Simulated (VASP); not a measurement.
# Ge5Br (P3m1) in VASP: a series of runs

The runs below take Ge5Br through single point, with PBE.

Everything below comes from runs of VASP 6.6.1. Logs are shortened: lines on timing, memory, paths and dates and some standing lists are left out, and cuts for length are marked.

## (1) The cell of the first run

It takes space group P3m1 (No. 156, trigonal). The conventional cell has a = 5.838 Å, b = 5.838 Å, c = 9.147 Å, α = 90.00°, β = 90.00°, γ = 120.00°. Within 1.7 Å of Ge (site symmetry 3m) lie 1 Ge at 1.25 Å. Ge (site symmetry m) has 1 Br at 1.59 Å and 2 Ge at 2.03 Å within 2.1 Å. Ge (site symmetry 3m) has 1 Ge at 1.25 Å within 1.7 Å. Within 2.1 Å of Br (site symmetry 3m) lie 3 Ge at 1.59 Å.

The cell was generated, and may not be a known phase.

## (2) Single point, PBE

Contents of INCAR:

```
PREC     = Accurate       # precision mode
ENCUT    = 520            # plane-wave cutoff, eV
EDIFF    = 1E-6           # SCF threshold, eV
ISMEAR   = 0              # smearing method
SIGMA    = 0.1            # smearing width, eV
LREAL    = F              # projectors in reciprocal space
LASPH    = T              # aspherical terms in the spheres
NELM     = 80             # most SCF steps
ALGO     = Normal         # electronic algorithm
ISIF     = 2              # what is computed and relaxed
LWAVE    = F              # write WAVECAR
LCHARG   = F              # write CHGCAR
GGA      = PE             # functional
NBANDS   = 48             # bands
```

Contents of KPOINTS:

```
Automatic mesh
0
Gamma
  3 3 2
```

Contents of POSCAR:

```
Ge5Br
1.0
    5.8377755200      0.0000000000      0.0000000000
   -2.9188877600      5.0556619100      0.0000000000
    0.0000000000      0.0000000000      9.1470816100
Ge Br
5 1
Direct
    0.6666666700      0.3333333300      0.9565329300
    0.4491191500      0.5508808500      0.2497299100
    0.4491191500      0.8982383100      0.2497299100
    0.1017616900      0.5508808500      0.2497299100
    0.6666666700      0.3333333300      0.8195302600
    0.3333333300      0.6666666700      0.3675137100
```

Potentials or basis: VASP PAW PBE potentials, release 64 (Ge_d, Br).

The run is started by

```sh
> cat potpaw_PBE.64/Ge_d/POTCAR potpaw_PBE.64/Br/POTCAR > POTCAR
> mpirun -np 1 vasp_std > vasp.out
```

OUTCAR:

```text
PREC = Accurate
   ENCUT = 520
   EDIFF = 1E-6
   ISMEAR = 0
   LREAL = F
   LASPH = T
   NELM = 80
   ISIF = 2
   GGA = PE

 ion  position               nearest neighbor table
   1  0.667  0.333  0.957-   5 1.25
   2  0.449  0.551  0.250-   6 1.59   4 2.03   3 2.03
   3  0.449  0.898  0.250-   6 1.59   2 2.03   4 2.03
   4  0.102  0.551  0.250-   6 1.59   2 2.03   3 2.03
   5  0.667  0.333  0.820-   1 1.25
   6  0.333  0.667  0.368-   2 1.59   4 1.59   3 1.59

 -----------------------------------------------------------------------------
|                                                                             |
|           W    W    AA    RRRRR   N    N  II  N    N   GGGG   !!!           |
|           W    W   A  A   R    R  NN   N  II  NN   N  G    G  !!!           |
|           W    W  A    A  R    R  N N  N  II  N N  N  G       !!!           |
|           W WW W  AAAAAA  RRRRR   N  N N  II  N  N N  G  GGG   !            |
|           WW  WW  A    A  R   R   N   NN  II  N   NN  G    G                |
|           W    W  A    A  R    R  N    N  II  N    N   GGGG   !!!           |
|                                                                             |
|     The distance between some ions is very small. Please check the          |
|     nearest-neighbor list in the OUTCAR file.                               |
|     I HOPE YOU KNOW WHAT YOU ARE DOING!                                     |
|                                                                             |
 -----------------------------------------------------------------------------

  LATTYP: Found a hexagonal cell.
 ALAT       =     5.8377755200
 C/A-ratio  =     1.5668779278

  Lattice vectors:

 A1 = (   5.8377755200,   0.0000000000,   0.0000000000)
 A2 = (  -2.9188877600,   5.0556619100,   0.0000000000)
 A3 = (   0.0000000000,   0.0000000000,   9.1470816100)

Analysis of symmetry for initial positions (statically):
=====================================================================
 Subroutine PRICEL returns:
 Original cell was already a primitive cell.

 Routine SETGRP: Setting up the symmetry group for a
 hexagonal supercell.

 Subroutine GETGRP returns: Found  6 space group operations
 (whereof  6 operations were pure point group operations)
 out of a pool of 24 trial point group operations.

The static configuration has the point symmetry C_3v.

Analysis of symmetry for dynamics (positions and initial velocities):
=====================================================================
 Subroutine PRICEL returns:
 Original cell was already a primitive cell.

 Routine SETGRP: Setting up the symmetry group for a
 hexagonal supercell.

 Subroutine GETGRP returns: Found  6 space group operations
 (whereof  6 operations were pure point group operations)
[... 101 lines left out ...]
   PSTRESS=    0.0 pullay stress
   NELECT =      77.0000    total number of electrons
   NUPDOWN=      -1.0000    fix difference up-down
   EMIN   =  10.00;   EMAX   =-10.00  energy-range for DOS
   EFERMI =   0.00;   METHOD = LEGACY
   ISMEAR =     0;   SIGMA  =   0.10  broadening in eV -4-tet -1-fermi 0-gaus
   EFERMI_NEDOS =   21; number of points for ismear=-14 and -15
   IALGO  =     38    algorithm
   IMIX   =      4    mixing-type and parameters
     AMIX     =   0.40;   BMIX     =  1.00
     AMIX_MAG =   1.60;   BMIX_MAG =  1.00
  volume/ion in A,a.u.               =      44.99       303.64
  Fermi-wavevector in a.u.,A,eV,Ry     =   1.077629  2.036423 15.800218  1.161283
  Thomas-Fermi vector in A             =   2.213545
   LORBIT       =      0    0 simple, 1 ext, 2 COOP (PROOUT), +10 PAW based schemes
   GGA     = PE    functional components
   LHFCALC =     F    Hartree Fock is set to
   AEXX    =    0.0000 exact exchange contribution
   IVDW    =     0    specifies the selected vdW correction
   LEPSILON=     F    determine dielectric tensor
   LRPA    =     F    only Hartree local field effects (RPA)
 non-spin polarized calculation
 Gauss-broadening in eV      SIGMA  =   0.10
  energy-cutoff  :      520.00
  volume of cell :      269.97
 maximum number of plane-waves:      7298
 NGX is ok and might be reduce to    48

 number of electron      77.0000008 magnetization

 Free energy of the ion-electron system (eV)
  ---------------------------------------------------
  ext. energy  EPLUGINS =         0.00000000
  ---------------------------------------------------
  free energy    TOTEN  =        56.50918436 eV

  energy without entropy =       56.57399501  energy(sigma->0) =       56.54158969

 E-fermi :  -1.4392     XC(G=0):  -6.0038

 val. band max:       -1.4958128458   @ k =   0.3333   0.0000   0.5000
 cond. band min:      -1.3439844708   @ k =   0.3333   0.3333   0.5000
 fundamental gap:      0.1518283750
 Fermi energy:        -1.4391536628

 k-point     1 :       0.0000    0.0000    0.0000
  band No.  band energies     occupation
      1     -33.1617      2.00000
      2     -32.1480      2.00000
      3     -32.1480      2.00000
      4     -30.9942      2.00000
      5     -28.7631      2.00000
      6     -27.9861      2.00000
[... 295 lines left out ...]
     47       5.3073      0.00000
     48       6.0041      0.00000

------------------------ aborting loop because EDIFF is reached ----------------------------------------

  FORCE on cell =-STRESS in cart. coord.  units (eV):
  Direction    XX          YY          ZZ          XY          YZ          ZX
  --------------------------------------------------------------------------------------
  -------------------------------------------------------------------------------------
  Total       88.8038587     88.8038590    264.4314034      0.0000000      0.0000000      0.0000000
  in kB      527.0289250    527.0289267   1569.3349394      0.0000000      0.0000000      0.0000000
  external PRESSURE =     874.4642637 kB  Pullay stress =       0.0000000 kB

 VOLUME and BASIS-vectors are now :
 -----------------------------------------------------------------------------
  energy-cutoff  :      520.00
  volume of cell :      269.97
      direct lattice vectors                 reciprocal lattice vectors
     5.837775520  0.000000000  0.000000000     0.171298125  0.098899018  0.000000000
    -2.918887760  5.055661910  0.000000000     0.000000000  0.197798037  0.000000000
     0.000000000  0.000000000  9.147081610     0.000000000  0.000000000  0.109324487

 POSITION                                       TOTAL-FORCE (eV/Angst)
 -----------------------------------------------------------------------------------
      2.91889      1.68522      8.74948         0.000000     -0.000000    116.017002
      1.01390      2.78507      2.28430        44.143307    -25.486150    -36.559535
     -0.00000      4.54119      2.28430         0.000000     50.972300    -36.559535
     -1.01390      2.78507      2.28430       -44.143307    -25.486150    -36.559535
      2.91889      1.68522      7.49631        -0.000000     -0.000000   -116.278440
     -0.00000      3.37044      3.36168         0.000000     -0.000000    109.940045
 -----------------------------------------------------------------------------------
    total drift:                                0.000024     -0.000015      0.009078

  FREE ENERGIE OF THE ION-ELECTRON SYSTEM (eV)
  ---------------------------------------------------
  free  energy   TOTEN  =        56.5091843575 eV

  energy  without entropy=       56.5739950144  energy(sigma->0) =       56.54158969
```

OSZICAR:

```text
N       E                     dE             d eps       ncg     rms          rms(c)
DAV:   1     0.102693566477E+04    0.10269E+04   -0.39727E+04   704   0.324E+03
DAV:   2     0.250076776320E+03   -0.77686E+03   -0.74918E+03   608   0.961E+02
DAV:   3     0.689813849483E+02   -0.18110E+03   -0.17936E+03   704   0.256E+02
DAV:   4     0.525001867715E+02   -0.16481E+02   -0.16390E+02   672   0.917E+01
DAV:   5     0.516063239308E+02   -0.89386E+00   -0.89308E+00   880   0.210E+01    0.492E+01
DAV:   6     0.553662640760E+02    0.37599E+01   -0.46435E+00   736   0.179E+01    0.269E+01
DAV:   7     0.564813706464E+02    0.11151E+01   -0.33616E+00   848   0.136E+01    0.213E+00
DAV:   8     0.565145153470E+02    0.33145E-01   -0.59913E-01   704   0.877E+00    0.242E+00
DAV:   9     0.565150246103E+02    0.50926E-03   -0.62647E-02   896   0.305E+00    0.141E+00
DAV:  10     0.565107142936E+02   -0.43103E-02   -0.24890E-02   688   0.114E+00    0.414E-01
DAV:  11     0.565102425333E+02   -0.47176E-03   -0.91281E-03   672   0.122E+00    0.314E-01
DAV:  12     0.565097700223E+02   -0.47251E-03   -0.30268E-03   792   0.628E-01    0.993E-02
DAV:  13     0.565093637542E+02   -0.40627E-03   -0.52572E-04   616   0.324E-01    0.864E-02
DAV:  14     0.565091578914E+02   -0.20586E-03   -0.40457E-04   800   0.215E-01    0.238E-02
DAV:  15     0.565091802240E+02    0.22333E-04   -0.97389E-05   688   0.882E-02    0.263E-02
DAV:  16     0.565091817335E+02    0.15096E-05   -0.14457E-05   624   0.443E-02    0.945E-03
DAV:  17     0.565091845546E+02    0.28211E-05   -0.55305E-06   496   0.394E-02    0.275E-03
DAV:  18     0.565091843575E+02   -0.19709E-06   -0.11259E-06   480   0.143E-02
   1 F= 0.56509184E+02 E0= 0.56541590E+02  d E =-.648107E-01
```

stdout:

```text
POSCAR found type information on POSCAR GeBr
 POSCAR found :  2 types and       6 ions
 scaLAPACK will be used
 LDA part: xc-table for (Slater+PW92), standard interpolation
 -----------------------------------------------------------------------------
|                                                                             |
|           W    W    AA    RRRRR   N    N  II  N    N   GGGG   !!!           |
|           W    W   A  A   R    R  NN   N  II  NN   N  G    G  !!!           |
|           W    W  A    A  R    R  N N  N  II  N N  N  G       !!!           |
|           W WW W  AAAAAA  RRRRR   N  N N  II  N  N N  G  GGG   !            |
|           WW  WW  A    A  R   R   N   NN  II  N   NN  G    G                |
|           W    W  A    A  R    R  N    N  II  N    N   GGGG   !!!           |
|                                                                             |
|     The distance between some ions is very small. Please check the          |
|     nearest-neighbor list in the OUTCAR file.                               |
|     I HOPE YOU KNOW WHAT YOU ARE DOING!                                     |
|                                                                             |
 -----------------------------------------------------------------------------

 POSCAR, INCAR and KPOINTS ok, starting setup
 FFT: planning ... GRIDC
 FFT: planning ... GRID_SOFT
 FFT: planning ... GRID
 WAVECAR not read
 entering main loop
```

Wall time 2.9 min (1 thread of Intel Xeon (Emerald Rapids), shared host); peak memory 0.43 GiB.

What came out:

```
Free energy            : 56.5092 eV
Pressure               : 87.4 GPa
Largest force          : 116.278 eV/Å
Band gap on the k mesh : zero (an odd number of electrons rules out a gap without spin polarisation)
```

Forces in eV/Å, atoms in the order of the input:
```
Ge     0.000    0.000  116.017
Ge    44.143  -25.486  -36.560
Ge     0.000   50.972  -36.560
Ge   -44.143  -25.486  -36.560
Ge     0.000    0.000 -116.278
Br     0.000    0.000  109.940
```

Caveat: the k points lie up to 0.41 Å⁻¹ apart, too coarse for converged energies and pressures of a metal; atoms lie so close that the PAW spheres overlap strongly, which falsifies energies and pressures; an odd number of electrons without spin polarisation forces a metal; a magnetic or distorted state may lie lower.

## (3) Single point, PBE

Edit INCAR of step 2 so:

```diff
@@ -8,3 +8,3 @@
 NELM     = 80             # most SCF steps
-ALGO     = Normal         # electronic algorithm
+ALGO     = Fast           # electronic algorithm
 ISIF     = 2              # what is computed and relaxed
```

KPOINTS is that of step 2.

POSCAR is that of step 2.

Potentials or basis: VASP PAW PBE potentials, release 64 (Ge_d, Br).

The run is started by

```sh
> cat potpaw_PBE.64/Ge_d/POTCAR potpaw_PBE.64/Br/POTCAR > POTCAR
> mpirun -np 1 vasp_std > vasp.out
```

Wall time 4.2 min (1 thread of Oxide Virtual Turin-like, shared host); peak memory 0.39 GiB.

Results (log left out):

```
Free energy            : 56.5092 eV
Pressure               : 87.4 GPa
Largest force          : 116.278 eV/Å
Band gap on the k mesh : zero (an odd number of electrons rules out a gap without spin polarisation)
```

Forces on the atoms (eV/Å):
```
Ge     0.000    0.000  116.015
Ge    44.143  -25.486  -36.559
Ge     0.000   50.972  -36.559
Ge   -44.143  -25.486  -36.559
Ge     0.000    0.000 -116.278
Br     0.000    0.000  109.940
```

Stress tensor (GPa, compression positive):
```
 52.70   0.00   0.00
  0.00  52.70   0.00
  0.00   0.00 156.93
```

Levels at points of the mesh, in eV from the Fermi level:
| k point | band 35 | band 36 | band 37 | band 38 | band 39 | band 40 | band 41 | band 42 | band 43 | band 44 |
| --- | --- | --- | --- | --- | --- | --- | --- | --- | --- | --- |
| (0.00, 0.00, 0.00) | -0.78 | -0.60 | -0.60 | -0.42 | -0.42 | 3.76 | 4.72 | 5.94 | 5.95 | 5.95 |
| (0.00, 0.00, 0.50) | -0.77 | -0.60 | -0.60 | -0.43 | -0.43 | 3.08 | 5.34 | 6.04 | 6.04 | 6.35 |

Caveat: the k points lie up to 0.41 Å⁻¹ apart, too coarse for converged energies and pressures of a metal; atoms lie so close that the PAW spheres overlap strongly, which falsifies energies and pressures; an odd number of electrons without spin polarisation forces a metal; a magnetic or distorted state may lie lower.

The gap in the log of VASP goes by the Fermi energy; the results here count the filled bands.